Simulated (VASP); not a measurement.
A run of VASP 6.6.1:

INCAR

```
SYSTEM = BaO
PREC = Accurate ; ENCUT = 520
EDIFF = 1E-7 ; ISMEAR = 0
SIGMA = 0.02 ; LREAL = .FALSE.
LASPH = .TRUE. ; NELM = 120
ALGO = Normal ; ISIF = 2
LWAVE = .FALSE. ; LCHARG = .FALSE.
GGA = CA ; IBRION = 2
NSW = 60 ; EDIFFG = -0.002
GGA_COMPAT = .FALSE. ; NELMIN = 4
```

File KPOINTS:

```
Automatic mesh
0
G
  8 8 8
  0 0 0
```

Contents of POSCAR:

```
BaO
1.0
    0.0000000000      2.7718419904      2.7718419904
    2.7718419904      0.0000000000      2.7718419904
    2.7718419904      2.7718419904      0.0000000000
Ba O
1 1
Direct
    0.0000000000      0.0000000000      0.0000000000
    0.5000000000      0.5000000000      0.5000000000
```

Potentials or basis: VASP PAW LDA potentials, release 64 (Ba_sv, O).

Command:

```bash
$ cat potpaw_LDA.64/Ba_sv/POTCAR potpaw_LDA.64/O/POTCAR > POTCAR
$ mpirun -np 1 vasp_std > vasp.out
```

Hardware: 1 thread of Intel(R) Xeon(R) Platinum 8375C CPU @ 2.90GHz (Ice Lake), with other jobs on the host.

**Question.** Estimate the wall time of this run.

**Answer.** Wall time 13 s on 1 thread of Intel(R) Xeon(R) Platinum 8375C CPU @ 2.90GHz (Ice Lake), on a shared host, peak memory 0.15 GiB. Counts: scf iterations 14, k points 29, ion steps 1.
